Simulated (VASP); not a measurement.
# Ge15Au (F-43m) in VASP: single point with PBEsol+U

Aim: the single point of Ge15Au with PBEsol+U.

Everything below comes from runs of VASP 6.6.1. Logs are shortened: lines on timing, memory, paths and dates and some standing lists are left out, and cuts for length are marked.

## 1. The cell of the first run

Symmetry: F-43m, No. 216, cubic system. Conventional cell: a = 11.315 Å, b = 11.315 Å, c = 11.315 Å, α = 90.00°, β = 90.00°, γ = 90.00°. Within 3.3 Å of Au (site symmetry -43m) lie 4 Ge at 2.47 Å. Ge (site symmetry 2mm) has 4 Ge at 2.45 Å within 3.2 Å. Within 3.2 Å of Ge (site symmetry -43m) lie 4 Ge at 2.45 Å. Within 3.2 Å of Ge (site symmetry 3m) lie 3 Ge at 2.45 Å and 1 Au at 2.47 Å. Within 3.2 Å of Ge (site symmetry 3m) lie 4 Ge at 2.45 Å.

## 2. Single point, PBEsol+U, collinear spin

Input file INCAR:

```
PREC = Accurate ; ENCUT = 520
EDIFF = 1E-6 ; ISMEAR = 0
SIGMA = 0.05 ; LREAL = Auto
LASPH = True ; NELM = 150
ALGO = Normal ; ISIF = 2
LWAVE = False ; LCHARG = False
ISPIN = 2 ; MAGMOM = 3 0 0 0 0 0 0 0 0 0 0 0 0 0 0 0
LORBIT = 11 ; LMAXMIX = 4
LDAU = True ; LDAUTYPE = 2
LDAUL = 2 -1 ; LDAUU = 3 0
LDAUJ = 0 0 ; LDAUPRINT = 1
GGA = PS ; NBANDS = 128
```

Input file KPOINTS:

```
Automatic mesh
0
Gamma
  3 3 3
```

Input file POSCAR:

```
Ge15Au
1.0
    0.0000000000      5.6575400000      5.6575400000
    5.6575400000      0.0000000000      5.6575400000
    5.6575400000      5.6575400000      0.0000000000
Au Ge
1 15
Direct
    0.0000000000      0.0000000000      0.0000000000
   -0.0003235783     -0.0003235783      0.5003235783
   -0.0003235783      0.5003235783     -0.0003235783
   -0.0003235783      0.5003235783      0.5003235783
    0.5003235783     -0.0003235783     -0.0003235783
    0.5003235783     -0.0003235783      0.5003235783
    0.5003235783      0.5003235783     -0.0003235783
    0.5000000000      0.5000000000      0.5000000000
    0.1260151289      0.1260151289      0.1260151289
    0.1260151289      0.1260151289      0.6219546133
    0.1260151289      0.6219546133      0.1260151289
    0.1253411579      0.6248862807      0.6248862807
    0.6219546133      0.1260151289      0.1260151289
    0.6248862807      0.1253411579      0.6248862807
    0.6248862807      0.6248862807      0.1253411579
    0.6248862807      0.6248862807      0.6248862807
```

Potentials or basis: VASP PAW PBE potentials, release 64 (Au, Ge_d).

Run with:

```bash
> cat potpaw_PBE.64/Au/POTCAR potpaw_PBE.64/Ge_d/POTCAR > POTCAR
> mpirun -np 1 vasp_std > vasp.out
```

OUTCAR:

```text
PREC = Accurate
   ENCUT = 520
   EDIFF = 1E-6
   ISMEAR = 0
   LREAL = Auto
   LASPH = True
   NELM = 150
   ISIF = 2
   ISPIN = 2
   LORBIT = 11
   GGA = PS

 ion  position               nearest neighbor table
   1  0.000  0.000  0.000-  10 2.47  11 2.47  13 2.47   9 2.47
   2  1.000  1.000  0.500-  10 2.45   9 2.45  12 2.45  14 2.45
   3  1.000  0.500  1.000-  11 2.45   9 2.45  12 2.45  15 2.45
   4  1.000  0.500  0.500-  10 2.45  11 2.45  12 2.45  16 2.45
   5  0.500  1.000  1.000-  13 2.45   9 2.45  14 2.45  15 2.45
   6  0.500  1.000  0.500-  10 2.45  13 2.45  14 2.45  16 2.45
[... 8 lines left out ...]
  15  0.625  0.625  0.125-   8 2.45   7 2.45   3 2.45   5 2.45
  16  0.625  0.625  0.625-   8 2.45   6 2.45   7 2.45   4 2.45

  LATTYP: Found a face centered cubic cell.
 ALAT       =    11.3150800000

  Lattice vectors:

 A1 = (   0.0000000000,   5.6575400000,   5.6575400000)
 A2 = (   5.6575400000,   0.0000000000,   5.6575400000)
 A3 = (   5.6575400000,   5.6575400000,   0.0000000000)

Analysis of symmetry for initial positions (statically):
=====================================================================
 Subroutine PRICEL returns:
 Original cell was already a primitive cell.

 Routine SETGRP: Setting up the symmetry group for a
 face centered cubic supercell.

 Subroutine GETGRP returns: Found 24 space group operations
 (whereof 24 operations were pure point group operations)
 out of a pool of 48 trial point group operations.

The static configuration has the point symmetry T_d .

Analysis of symmetry for dynamics (positions and initial velocities):
=====================================================================
 Subroutine PRICEL returns:
 Original cell was already a primitive cell.

 Routine SETGRP: Setting up the symmetry group for a
 face centered cubic supercell.

 Subroutine GETGRP returns: Found 24 space group operations
 (whereof 24 operations were pure point group operations)
 out of a pool of 48 trial point group operations.

The dynamic configuration has the point symmetry T_d .

Analysis of structural, dynamic, and magnetic symmetry:
=====================================================================
 Subroutine PRICEL returns:
 Original cell was already a primitive cell.

 Routine SETGRP: Setting up the symmetry group for a
 face centered cubic supercell.

 Subroutine GETGRP returns: Found 24 space group operations
 (whereof 24 operations were pure point group operations)
 out of a pool of 48 trial point group operations.

The overall configuration has the point symmetry T_d .

 Subroutine INISYM returns: Found 24 space group operations
 (whereof 24 operations are pure point group operations),
 and found     1 'primitive' translations

----------------------------------------------------------------------------------------

                                     Primitive cell

  volume of cell :     362.1704

  direct lattice vectors                    reciprocal lattice vectors
     0.000000000  5.657540000  5.657540000    -0.088377634  0.088377634  0.088377634
     5.657540000  0.000000000  5.657540000     0.088377634 -0.088377634  0.088377634
     5.657540000  5.657540000  0.000000000     0.088377634  0.088377634 -0.088377634

  length of vectors
     8.000969798  8.000969798  8.000969798     0.153074553  0.153074553  0.153074553

  position of ions in fractional coordinates (direct lattice)
     0.000000000  0.000000000  0.000000000
     0.999676422  0.999676422  0.500323578
     0.999676422  0.500323578  0.999676422
     0.999676422  0.500323578  0.500323578
     0.500323578  0.999676422  0.999676422
     0.500323578  0.999676422  0.500323578
[... 8 lines left out ...]
     0.624886281  0.624886281  0.125341158
     0.624886281  0.624886281  0.624886281

[... 98 lines left out ...]
   GGA     = PS    functional components
   LHFCALC =     F    Hartree Fock is set to
   AEXX    =    0.0000 exact exchange contribution
   IVDW    =     0    specifies the selected vdW correction
   LEPSILON=     F    determine dielectric tensor
   LRPA    =     F    only Hartree local field effects (RPA)
 spin polarized calculation
 Gauss-broadening in eV      SIGMA  =   0.05
  energy-cutoff  :      520.00
  volume of cell :      362.17
 maximum number of plane-waves:      9765
   NGX = 29   NGY = 29   NGZ = 29

 number of electron     221.0000145 magnetization      -0.0004431

atom =   1  type =  1  l = 2

 onsite density matrix

spin component  1

  0.8764 -0.0000  0.0000 -0.0000  0.0000
 -0.0000  0.8764  0.0000 -0.0000  0.0000
  0.0000  0.0000  0.9001  0.0000 -0.0000
 -0.0000 -0.0000  0.0000  0.8764  0.0000
  0.0000  0.0000 -0.0000  0.0000  0.9001

spin component  2

  0.8764 -0.0000  0.0000 -0.0000 -0.0000
 -0.0000  0.8764  0.0000 -0.0000  0.0000
  0.0000  0.0000  0.9001  0.0000 -0.0000
 -0.0000 -0.0000  0.0000  0.8764  0.0000
 -0.0000  0.0000 -0.0000  0.0000  0.9001

 occupancies and eigenvectors

  o =  0.8764  v =  0.0000  0.1993 -0.0000 -0.9799 -0.0000  0.0000  0.0000  0.0000  0.0000  0.0000      0.0000  0.0000  0.0000  0.0000  0.0000  0.0000  0.0000  0.0000  0.0000  0.0000
  o =  0.8764  v =  1.0000  0.0000  0.0000  0.0000  0.0000  0.0000  0.0000  0.0000  0.0000  0.0000      0.0000  0.0000  0.0000  0.0000  0.0000  0.0000  0.0000  0.0000  0.0000  0.0000
  o =  0.8764  v =  0.0000  0.9799  0.0000  0.1993 -0.0000  0.0000  0.0000  0.0000  0.0000  0.0000      0.0000  0.0000  0.0000  0.0000  0.0000  0.0000  0.0000  0.0000  0.0000  0.0000
  o =  0.8764  v =  0.0000  0.0000  0.0000  0.0000  0.0000  1.0000  0.0000  0.0000  0.0000  0.0000      0.0000  0.0000  0.0000  0.0000  0.0000  0.0000  0.0000  0.0000  0.0000  0.0000
  o =  0.8764  v =  0.0000  0.0000  0.0000  0.0000  0.0000  0.0000  0.0629  0.0000 -0.9980 -0.0000      0.0000  0.0000  0.0000  0.0000  0.0000  0.0000  0.0000  0.0000  0.0000  0.0000
  o =  0.8764  v =  0.0000  0.0000  0.0000  0.0000  0.0000  0.0000  0.9980 -0.0000  0.0629 -0.0000      0.0000  0.0000  0.0000  0.0000  0.0000  0.0000  0.0000  0.0000  0.0000  0.0000
  o =  0.9001  v =  0.0000  0.0000 -1.0000  0.0000 -0.0001  0.0000  0.0000  0.0000  0.0000  0.0000      0.0000  0.0000  0.0000  0.0000  0.0000  0.0000  0.0000  0.0000  0.0000  0.0000
  o =  0.9001  v =  0.0000  0.0000 -0.0001  0.0000  1.0000  0.0000  0.0000  0.0000  0.0000  0.0000      0.0000  0.0000  0.0000  0.0000  0.0000  0.0000  0.0000  0.0000  0.0000  0.0000
  o =  0.9001  v =  0.0000  0.0000  0.0000  0.0000  0.0000  0.0000  0.0000  0.0001  0.0000  1.0000      0.0000  0.0000  0.0000  0.0000  0.0000  0.0000  0.0000  0.0000  0.0000  0.0000
  o =  0.9001  v =  0.0000  0.0000  0.0000  0.0000  0.0000  0.0000 -0.0000 -1.0000 -0.0000  0.0001      0.0000  0.0000  0.0000  0.0000  0.0000  0.0000  0.0000  0.0000  0.0000  0.0000

 number of electron     221.0000145 magnetization       0.0001660

 Free energy of the ion-electron system (eV)
  ---------------------------------------------------
  ext. energy  EPLUGINS =         0.00000000
  ---------------------------------------------------
  free energy    TOTEN  =       -75.71367879 eV

  energy without entropy =      -75.70709403  energy(sigma->0) =      -75.71038641

 E-fermi :   5.0583     XC(G=0): -10.1903

 val. band max:        4.9122608457   @ k =   0.0000   0.0000   0.0000
 cond. band min:       5.0994064520   @ k =   0.3333   0.3333   0.0000
 fundamental gap:      0.1871456063
 Fermi energy:         5.0583369654

 spin component 1

 k-point     1 :       0.0000    0.0000    0.0000
  band No.  band energies     occupation
      1     -19.9174      1.00000
      2     -19.9174      1.00000
      3     -19.9174      1.00000
      4     -19.9087      1.00000
      5     -19.9087      1.00000
      6     -19.9087      1.00000
[... 489 lines left out ...]
    121       8.0579      0.00000
    122       8.1769      0.00000
 Fermi energy:         5.0583369654

 spin component 2

 k-point     1 :       0.0000    0.0000    0.0000
  band No.  band energies     occupation
      1     -19.9174      1.00000
      2     -19.9174      1.00000
      3     -19.9174      1.00000
      4     -19.9087      1.00000
      5     -19.9087      1.00000
      6     -19.9087      1.00000
[... 489 lines left out ...]
    121       8.0579      0.00000
    122       8.1769      0.00000
 [bands above 122 left out]

------------------------ aborting loop because EDIFF is reached ----------------------------------------

  FORCE on cell =-STRESS in cart. coord.  units (eV):
  Direction    XX          YY          ZZ          XY          YZ          ZX
  --------------------------------------------------------------------------------------
  -------------------------------------------------------------------------------------
  Total        2.3389101      2.3389101      2.3389101      0.0000000      0.0000000      0.0000000
  in kB       10.3469232     10.3469232     10.3469232      0.0000000      0.0000000      0.0000000
  external PRESSURE =      10.3469232 kB  Pullay stress =       0.0000000 kB

 VOLUME and BASIS-vectors are now :
 -----------------------------------------------------------------------------
  energy-cutoff  :      520.00
  volume of cell :      362.17
      direct lattice vectors                 reciprocal lattice vectors
     0.000000000  5.657540000  5.657540000    -0.088377634  0.088377634  0.088377634
     5.657540000  0.000000000  5.657540000     0.088377634 -0.088377634  0.088377634
     5.657540000  5.657540000  0.000000000     0.088377634  0.088377634 -0.088377634

 POSITION                                       TOTAL-FORCE (eV/Angst)
 -----------------------------------------------------------------------------------
      0.00000      0.00000      0.00000         0.000000      0.000000      0.000000
      8.48631      8.48631     11.31142        -0.000000      0.000000      0.008680
      8.48631     11.31142      8.48631        -0.000000      0.008680      0.000000
      5.66120      8.48631      8.48631        -0.008680      0.000000      0.000000
     11.31142      8.48631      8.48631         0.008680      0.000000      0.000000
      8.48631      5.66120      8.48631        -0.000000     -0.008680      0.000000
[... 8 lines left out ...]
      4.24444      4.24444      7.07064         0.002967      0.002967     -0.002967
      7.07064      7.07064      7.07064        -0.002967     -0.002967     -0.002967
 -----------------------------------------------------------------------------------
    total drift:                                0.000001      0.000001      0.000001

  FREE ENERGIE OF THE ION-ELECTRON SYSTEM (eV)
  ---------------------------------------------------
  free  energy   TOTEN  =       -75.7136787941 eV

  energy  without entropy=      -75.7070940291  energy(sigma->0) =      -75.71038641

 total charge

# of ion       s       p       d       tot
------------------------------------------
    1        0.709   0.415   8.812   9.935
    2        1.138   1.247  10.024  12.409
    3        1.138   1.247  10.024  12.409
    4        1.138   1.247  10.024  12.409
    5        1.138   1.247  10.024  12.409
    6        1.138   1.247  10.024  12.409
[... 8 lines left out ...]
   15        1.131   1.258  10.023  12.411
   16        1.131   1.258  10.023  12.411
--------------------------------------------------
tot         17.812  18.963 159.211 195.987

 magnetization (x)

# of ion       s       p       d       tot
------------------------------------------
    1       -0.000   0.000  -0.000   0.000
    2        0.000   0.000   0.000   0.000
    3        0.000   0.000   0.000   0.000
    4        0.000   0.000   0.000   0.000
    5        0.000   0.000   0.000   0.000
    6        0.000   0.000   0.000   0.000
[... 8 lines left out ...]
   15       -0.000  -0.000  -0.000  -0.000
   16       -0.000  -0.000  -0.000  -0.000
--------------------------------------------------
tot          0.000   0.000  -0.000   0.000
```

Wall time 18 min (1 thread of AMD EPYC 9755, shared host); peak memory 0.75 GiB.

Results:

| Quantity | Value |
| --- | --- |
| Free energy | -75.7137 eV |
| Pressure | 1.0 GPa |
| Largest force | 0.152 eV/Å |
| Net moment | 0.00 μB per cell |
| Valence electrons inside the program's atomic spheres | Au 9.94; Ge 12.41, 12.42, 12.38 (each value once) |

Forces in eV/Å, atoms in the order of the input:
```
Au   0.000  0.000  0.000
Ge   0.000  0.000  0.009
Ge   0.000  0.009  0.000
Ge  -0.009  0.000  0.000
Ge   0.009  0.000  0.000
Ge   0.000 -0.009  0.000
Ge   0.000  0.000 -0.009
Ge   0.000  0.000  0.000
Ge  -0.088 -0.088 -0.088
Ge   0.088  0.088 -0.088
Ge   0.088 -0.088  0.088
Ge  -0.003  0.003  0.003
Ge  -0.088  0.088  0.088
Ge   0.003 -0.003  0.003
Ge   0.003  0.003 -0.003
Ge  -0.003 -0.003 -0.003
```

Levels at points of the mesh, in eV from the Fermi level:
Spin up:
| k point | band 107 | band 108 | band 109 | band 110 | band 111 | band 112 | band 113 | band 114 |
| --- | --- | --- | --- | --- | --- | --- | --- | --- |
| (0.00, 0.00, 0.00) | -0.82 | -0.82 | -0.82 | -0.15 | 0.08 | 0.08 | 0.08 | 0.34 |
Spin down:
```
           k point  band 108  band 109  band 110  band 111  band 112  band 113
(0.00, 0.00, 0.00)     -0.82     -0.82     -0.15      0.08      0.08      0.08
```

Eigenvalues of the final occupation matrices:
```tsv
site	spin	trace	eigenvalues
site 1 d	1	4.43	0.88 0.88 0.88 0.90 0.90
site 1 d	2	4.43	0.88 0.88 0.88 0.90 0.90
```

Caveat: the PAW data sets were made with another functional, which shifts forces and pressure a little; spin-orbit coupling is left out, which moves the levels of the heavy elements; the U is typed as a test and isn't derived for this compound.
